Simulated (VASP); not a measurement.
# HPtSe2 in VASP: a series of runs

HPtSe2 is run at these levels: PBE+D3(BJ); tasks: single point.

Program: VASP 6.6.1. These are calculated values, not measurements. Logs are shortened: lines on timing, memory, paths and dates and some standing lists are left out, and cuts for length are marked.

## 1. The cell of the first run

The cell holds a slab with vacuum, 4 atoms: a = 3.566 Å, b = 3.566 Å, c = 18.515 Å, α = 90.00°, β = 90.00°, γ = 120.00°.

## 2. Single point, PBE+D3(BJ), collinear spin

The input, INCAR:

```
SYSTEM = HPtSe2
PREC = Accurate
ENCUT = 400
EDIFF = 1E-6
ISMEAR = 0
SIGMA = 0.1
LREAL = .FALSE.
LASPH = .TRUE.
NELM = 200
ALGO = Normal
ISIF = 2
LWAVE = .FALSE.
LCHARG = .TRUE.
ISPIN = 2
MAGMOM = 0 0 0 1
LORBIT = 11
LMAXMIX = 4
LDIPOL = .TRUE.
IDIPOL = 3
DIPOL = 0.5 0.5 0.340
GGA = PE
IVDW = 12
LELF = .TRUE.
LVHAR = .TRUE.
LVACPOTAV = .TRUE.
NBANDS = 24
GGA_COMPAT = .FALSE.
NELMDL = -8
```

The input, KPOINTS:

```
Automatic mesh
0
G
  9 9 1
  0 0 0
```

The input, POSCAR:

```
HPtSe2
1.0
    3.5659183671      0.0000000000      0.0000000000
   -1.7829591835      3.0881758937      0.0000000000
    0.0000000000      0.0000000000     18.5146310503
Pt Se H
1 2 1
Direct
    0.0000000000      0.0000000000      0.2974574816
    0.3575795568      0.7841078012      0.3894783920
    0.3333333333      0.6666666667      0.2160453530
    0.3333333333      1.0000000000      0.4584224780
```

Potentials or basis: VASP PAW PBE potentials, release 64 (Pt, Se, H).

The run is started by

```console
> cat potpaw_PBE.64/Pt/POTCAR potpaw_PBE.64/Se/POTCAR potpaw_PBE.64/H/POTCAR > POTCAR
> mpirun -np 1 vasp_std > vasp.out
```

OUTCAR:

```text
SYSTEM = HPtSe2
   PREC = Accurate
   ENCUT = 400
   EDIFF = 1E-6
   ISMEAR = 0
   LREAL = .FALSE.
   LASPH = .TRUE.
   NELM = 200
   ISIF = 2
   ISPIN = 2
   LORBIT = 11
   GGA = PE
   IVDW = 12
   NELMDL = -8
 IVDW          = 12

 ion  position               nearest neighbor table
   1  0.000  0.000  0.297-   2 2.47   3 2.55   3 2.55   3 2.55   2 2.64   2 2.96
   2  0.358  0.784  0.389-   4 1.52   1 2.47   1 2.64   1 2.96
   3  0.333  0.667  0.216-   1 2.55   1 2.55   1 2.55
   4  0.333  0.000  0.458-   2 1.52

  LATTYP: Found a hexagonal cell.
 ALAT       =     3.5659183671
 C/A-ratio  =     5.1921073744

  Lattice vectors:

 A1 = (   3.5659183671,   0.0000000000,   0.0000000000)
 A2 = (  -1.7829591835,   3.0881758937,   0.0000000000)
 A3 = (   0.0000000000,   0.0000000000,  18.5146310503)

Analysis of symmetry for initial positions (statically):
=====================================================================
 Subroutine PRICEL returns:
 Original cell was already a primitive cell.

 Routine SETGRP: Setting up the symmetry group for a
 hexagonal supercell.

 Subroutine GETGRP returns: Found  1 space group operations
 (whereof  1 operations were pure point group operations)
 out of a pool of 24 trial point group operations.

The static configuration has the point symmetry C_1 .

Analysis of symmetry for dynamics (positions and initial velocities):
=====================================================================
 Subroutine PRICEL returns:
 Original cell was already a primitive cell.

 Routine SETGRP: Setting up the symmetry group for a
 hexagonal supercell.

 Subroutine GETGRP returns: Found  1 space group operations
 (whereof  1 operations were pure point group operations)
 out of a pool of 24 trial point group operations.

The dynamic configuration has the point symmetry C_1 .

Analysis of structural, dynamic, and magnetic symmetry:
=====================================================================
 Subroutine PRICEL returns:
 Original cell was already a primitive cell.

 Routine SETGRP: Setting up the symmetry group for a
 hexagonal supercell.

 Subroutine GETGRP returns: Found  1 space group operations
 (whereof  1 operations were pure point group operations)
 out of a pool of 24 trial point group operations.

The overall configuration has the point symmetry C_1 .

 Subroutine INISYM returns: Found  1 space group operations
 (whereof  1 operations are pure point group operations),
 and found     1 'primitive' translations

----------------------------------------------------------------------------------------

                                     Primitive cell

  volume of cell :     203.8865

  direct lattice vectors                    reciprocal lattice vectors
     3.565918367  0.000000000  0.000000000     0.280432668  0.161907876  0.000000000
    -1.782959184  3.088175894  0.000000000     0.000000000  0.323815752  0.000000000
     0.000000000  0.000000000 18.514631050     0.000000000  0.000000000  0.054011338

  length of vectors
     3.565918367  3.565918367 18.514631050     0.323815752  0.323815752  0.054011338

  position of ions in fractional coordinates (direct lattice)
     0.000000000  0.000000000  0.297457482
     0.357579557  0.784107801  0.389478392
     0.333333333  0.666666667  0.216045353
     0.333333333  0.000000000  0.458422478

  ion indices of the primitive-cell ions
   primitive index   ion index
                 1           1
                 2           2
                 3           3
                 4           4

----------------------------------------------------------------------------------------

 KPOINTS: Automatic mesh

Automatic generation of k-mesh.
 Grid dimensions read from file:
 generate k-points for:    9    9    1

 Generating k-lattice:

  Cartesian coordinates                     Fractional coordinates (reciprocal lattice)
     0.031159185  0.017989764  0.000000000     0.111111111  0.000000000  0.000000000
     0.000000000  0.035979528  0.000000000     0.000000000  0.111111111  0.000000000
     0.000000000  0.000000000  0.054011338     0.000000000  0.000000000  1.000000000

  Length of vectors
     0.035979528  0.035979528  0.054011338

  Shift w.r.t. Gamma in fractional coordinates (k-lattice)
     0.000000000  0.000000000  0.000000000

 Subroutine IBZKPT returns following result:
 ===========================================

 Found     41 irreducible k-points:

 Following reciprocal coordinates:
            Coordinates               Weight
  0.000000  0.000000  0.000000      1.000000
  0.111111  0.000000  0.000000      2.000000
  0.000000  0.111111  0.000000      2.000000
 -0.111111  0.111111  0.000000      2.000000
  0.222222  0.000000  0.000000      2.000000
  0.000000  0.222222  0.000000      2.000000
[... 16 lines left out ...]
  0.333333  0.111111  0.000000      2.000000
 -0.111111  0.444444  0.000000      2.000000
 [... further k-points ...]
   k-points           NKPTS =     41   k-points in BZ     NKDIM =     41   number of bands    NBANDS=     24
   number of dos      NEDOS =    301   number of ions     NIONS =      4
   total plane-waves  NPLWV =  72576
   dimension x,y,z NGX =    24 NGY =   24 NGZ =  126
   dimension x,y,z NGXF=    48 NGYF=   48 NGZF=  252
   ions per type =               1   2   1
   NGX,Y,Z   is equivalent  to a cutoff of  11.19, 11.19, 11.31 a.u.
   NGXF,Y,Z  is equivalent  to a cutoff of  22.38, 22.38, 22.63 a.u.
 SYSTEM =  HPtSe2
   PREC   = accura    normal or accurate (medium, high low for compatibility)
   ISTART =      0    job   : 0-new  1-cont  2-samecut
   ICHARG =      2    charge: 1-file 2-atom 10-const
   ISPIN  =      2    spin polarized calculation?
   LNONCOLLINEAR =      F non collinear calculations
   LSORBIT =      F    spin-orbit coupling
   LASPH  =      T    aspherical Exc in radial PAW
   ENCUT  =  400.0 eV  29.40 Ry    5.42 a.u.   5.82  5.82 30.19*2*pi/ulx,y,z
   NELM   =    200;   NELMIN=  2; NELMDL= -8     # of ELM steps
   EDIFF  = 0.1E-05   stopping-criterion for ELM
   LREAL  =      F    real-space projection
   EDIFFG = 0.1E-04   stopping-criterion for IOM
   NSW    =      0    number of steps for IOM
   IBRION =     -1    ionic relax: 0-MD 1-quasi-New 2-CG
   NFREE  =      0    steps in history (QN), initial steepest desc. (CG)
   ISIF   =      2    stress and relaxation
   ISYM   =      2    0-nonsym 1-usesym 2-fastsym
   POTIM  = 0.5000    time-step for ionic-motion
   TEBEG  =    0.0;   TEEND  =   0.0 temperature during run
   PSTRESS=    0.0 pullay stress
   NELECT =      23.0000    total number of electrons
   NUPDOWN=      -1.0000    fix difference up-down
   EMIN   =  10.00;   EMAX   =-10.00  energy-range for DOS
   EFERMI =   0.00;   METHOD = LEGACY
   ISMEAR =     0;   SIGMA  =   0.10  broadening in eV -4-tet -1-fermi 0-gaus
   EFERMI_NEDOS =   21; number of points for ismear=-14 and -15
   IALGO  =     38    algorithm
   IMIX   =      4    mixing-type and parameters
     AMIX     =   0.40;   BMIX     =  1.00
     AMIX_MAG =   1.60;   BMIX_MAG =  1.00
  volume/ion in A,a.u.               =      50.97       343.97
  Fermi-wavevector in a.u.,A,eV,Ry     =   0.791021  1.494813  8.513356  0.625714
  Thomas-Fermi vector in A             =   1.896478
   LORBIT       =     11    0 simple, 1 ext, 2 COOP (PROOUT), +10 PAW based schemes
   GGA     = PE    functional components
   LHFCALC =     F    Hartree Fock is set to
   AEXX    =    0.0000 exact exchange contribution
   IVDW    =    12    specifies the selected vdW correction
   LEPSILON=     F    determine dielectric tensor
   LRPA    =     F    only Hartree local field effects (RPA)
 spin polarized calculation
 Gauss-broadening in eV      SIGMA  =   0.10
  energy-cutoff  :      400.00
  volume of cell :      203.89
 maximum number of plane-waves:      3736
   NGX = 11   NGY = 11   NGZ = 61

 dipolmoment           0.000000      0.000000      0.000006 electrons x Angstroem

 number of electron      22.9999999 magnetization       0.0000194

 dipolmoment           0.000000      0.000000     -0.055625 electrons x Angstroem

 Free energy of the ion-electron system (eV)
  ---------------------------------------------------
  ext. energy  EPLUGINS =         0.00000000
  ---------------------------------------------------
  free energy    TOTEN  =       -15.71720542 eV

  energy without entropy =      -15.69633872  energy(sigma->0) =      -15.70677207

 E-fermi :  -1.1198     XC(G=0):  -4.1497

 val. band max:       -1.1306301927   @ k =   0.1111   0.2222   0.0000
 cond. band min:      -1.1024001567   @ k =   0.3333   0.3333   0.0000
 fundamental gap:      0.0282300359
 Fermi energy:        -1.1198466871

 spin component 1

 k-point     1 :       0.0000    0.0000    0.0000
  band No.  band energies     occupation
      1     -16.0236      1.00000
      2     -14.9775      1.00000
      3      -8.3107      1.00000
      4      -5.5470      1.00000
      5      -5.4551      1.00000
      6      -5.3914      1.00000
[... 613 lines left out ...]
     22       7.3932      0.00000
     23       8.0917      0.00000

 [... further k-points ...]

 spin component 2

 k-point     1 :       0.0000    0.0000    0.0000
  band No.  band energies     occupation
      1     -16.0236      1.00000
      2     -14.9775      1.00000
      3      -8.3107      1.00000
      4      -5.5470      1.00000
      5      -5.4551      1.00000
      6      -5.3914      1.00000
[... 613 lines left out ...]
     22       7.3978      0.00000
     23       8.0914      0.00000

 [... further k-points ...]

 [bands above 23 left out]

------------------------ aborting loop because EDIFF is reached ----------------------------------------

 Edisp (eV)   -0.99328

 E8    (eV) :    -0.4414

  FORCE on cell =-STRESS in cart. coord.  units (eV):
  Direction    XX          YY          ZZ          XY          YZ          ZX
  --------------------------------------------------------------------------------------
  -------------------------------------------------------------------------------------
  Total       0.26999     1.65949    -1.12281    -0.26897     1.11488     0.26526
  in kB       2.12164    13.04056    -8.82324    -2.11359     8.76097     2.08450
  external pressure =        2.11 kB  Pullay stress =        0.00 kB

 VOLUME and BASIS-vectors are now :
 -----------------------------------------------------------------------------
  energy-cutoff  :      400.00
  volume of cell :      203.89
      direct lattice vectors                 reciprocal lattice vectors
     3.565918367  0.000000000  0.000000000     0.280432668  0.161907876  0.000000000
    -1.782959184  3.088175894  0.000000000     0.000000000  0.323815752  0.000000000
     0.000000000  0.000000000 18.514631050     0.000000000  0.000000000  0.054011338

 POSITION                                       TOTAL-FORCE (eV/Angst)
 -----------------------------------------------------------------------------------
      0.00000      0.00000      5.50732         0.136053     -0.874680     -0.798370
     -0.12293      2.42146      7.21105        -0.007433     -0.025562     -0.025721
     -0.00000      2.05878      4.00000        -0.147885      0.340435      0.769309
      1.18864      0.00000      8.48752         0.019265      0.559807      0.054782
 -----------------------------------------------------------------------------------
    total drift:                               -0.000064     -0.000016     -0.000207

  FREE ENERGIE OF THE ION-ELECTRON SYSTEM (eV)
  ---------------------------------------------------
  free  energy   TOTEN  =       -16.7104861465 eV

  energy  without entropy=      -16.6896194462  energy(sigma->0) =      -16.70005280

 vacuum level on the upper side and lower side of the slab         2.828         3.742

 total charge

# of ion       s       p       d       tot
------------------------------------------
    1        0.614   0.528   8.092   9.234
    2        1.493   2.265   0.079   3.837
    3        1.490   2.169   0.059   3.719
    4        0.525   0.021   0.000   0.546
--------------------------------------------------
tot          4.122   4.983   8.231  17.336

 magnetization (x)

# of ion       s       p       d       tot
------------------------------------------
    1        0.000   0.000   0.000   0.000
    2        0.000  -0.000   0.000   0.000
    3        0.000   0.000   0.000   0.000
    4        0.000   0.000   0.000   0.000
--------------------------------------------------
tot          0.000   0.000   0.000   0.000
```

Wall time 10 min (1 thread of Oxide Virtual Turin-like, shared host); peak memory 0.42 GiB.

Results:

```yaml
Free_energy: -16.7105 eV
Largest_force: 1.192 eV/Å
Net_moment: 0.00 μB per cell
Valence_electrons_inside_the_program's_atomic_spheres: Pt 9.23; Se 3.84, 3.72; H 0.55
Dispersion_energy_per_atom: -0.248 eV
```

Forces in eV/Å, atoms in the order of the input:
```
Pt   0.136 -0.875 -0.798
Se  -0.007 -0.026 -0.026
Se  -0.148  0.340  0.769
H    0.019  0.560  0.055
```

Levels at points of the mesh, in eV from the Fermi level:
Spin up:
```tsv
k point	band 8	band 9	band 10	band 11	band 12	band 13	band 14	band 15	band 16	band 17
(0.00, 0.00, 0.00)	-3.11	-2.17	-0.29	0.37	1.10	1.24	2.12	3.69	4.31	4.93
```
Spin down:
```tsv
k point	band 8	band 9	band 10	band 11	band 12	band 13	band 14	band 15	band 16	band 17
(0.00, 0.00, 0.00)	-3.11	-2.17	-0.29	0.37	1.10	1.24	2.12	3.68	4.31	4.93
```

Caveat: spin-orbit coupling is left out, which moves the levels of the heavy elements.

## 3. Single point, PBE+D3(BJ), collinear spin

The input, INCAR:

```
SYSTEM = HPtSe2
  PREC = Accurate
  ENCUT = 400
  EDIFF = 1E-6
  ISMEAR = 0
  SIGMA = 0.1
  LREAL = .FALSE.
  LASPH = .TRUE.
  NELM = 200
  ALGO = Normal
  ISIF = 2
  LWAVE = .FALSE.
  LCHARG = .FALSE.
  ISPIN = 2
  MAGMOM = 0 0 0 1
  LORBIT = 11
  LMAXMIX = 4
  LDIPOL = .TRUE.
  IDIPOL = 3
  DIPOL = 0.5 0.5 0.342
  GGA = PE
  IVDW = 12
  NBANDS = 24
  GGA_COMPAT = .FALSE.
  NELMDL = -8
```

The input, KPOINTS:

```
regular mesh
0
G
  9 9 1
  0 0 0
```

The input, POSCAR:

```
HPtSe2
1.0
    3.5659183671      0.0000000000      0.0000000000
   -1.7829591835      3.0881758937      0.0000000000
    0.0000000000      0.0000000000     18.5146310503
Pt Se H
1 2 1
Direct
    0.0000000000      0.0000000000      0.2974574816
    0.3425467822      0.7294555109      0.3871894665
    0.3333333333      0.6666666667      0.2160453530
    0.3333333333      0.8333333333      0.4677293945
```

Potentials or basis: VASP PAW PBE potentials, release 64 (Pt, Se, H).

The run is started by

```console
> cat potpaw_PBE.64/Pt/POTCAR potpaw_PBE.64/Se/POTCAR potpaw_PBE.64/H/POTCAR > POTCAR
> mpirun -np 1 vasp_std > vasp.out
```

Wall time 7.5 min (1 thread of Oxide Virtual Turin-like, shared host); peak memory 0.43 GiB.

It converged, with:

```
Free energy                                           : -16.4624 eV
Largest force                                         : 0.792 eV/Å
Net moment                                            : 0.00 μB per cell
Valence electrons inside the program's atomic spheres : Pt 9.23; Se 3.82, 3.72; H 0.53
Dispersion energy per atom                            : -0.248 eV
```

Forces on the atoms (eV/Å):
```
Pt   0.196 -0.526 -0.558
Se  -0.005 -0.007 -0.029
Se  -0.097  0.198  0.574
H   -0.095  0.334  0.013
```

Levels at points of the mesh, in eV from the Fermi level:
Spin up:
```tsv
k point	band 8	band 9	band 10	band 11	band 12	band 13	band 14	band 15	band 16	band 17
(0.00, 0.00, 0.00)	-3.40	-2.11	0.12	0.46	1.05	1.11	1.73	3.50	4.27	4.67
```
Spin down:
| k point | band 9 | band 10 | band 11 | band 12 | band 13 | band 14 | band 15 | band 16 |
| --- | --- | --- | --- | --- | --- | --- | --- | --- |
| (0.00, 0.00, 0.00) | -2.11 | 0.12 | 0.46 | 1.05 | 1.11 | 1.73 | 3.50 | 4.28 |

Caveat: spin-orbit coupling is left out, which moves the levels of the heavy elements.
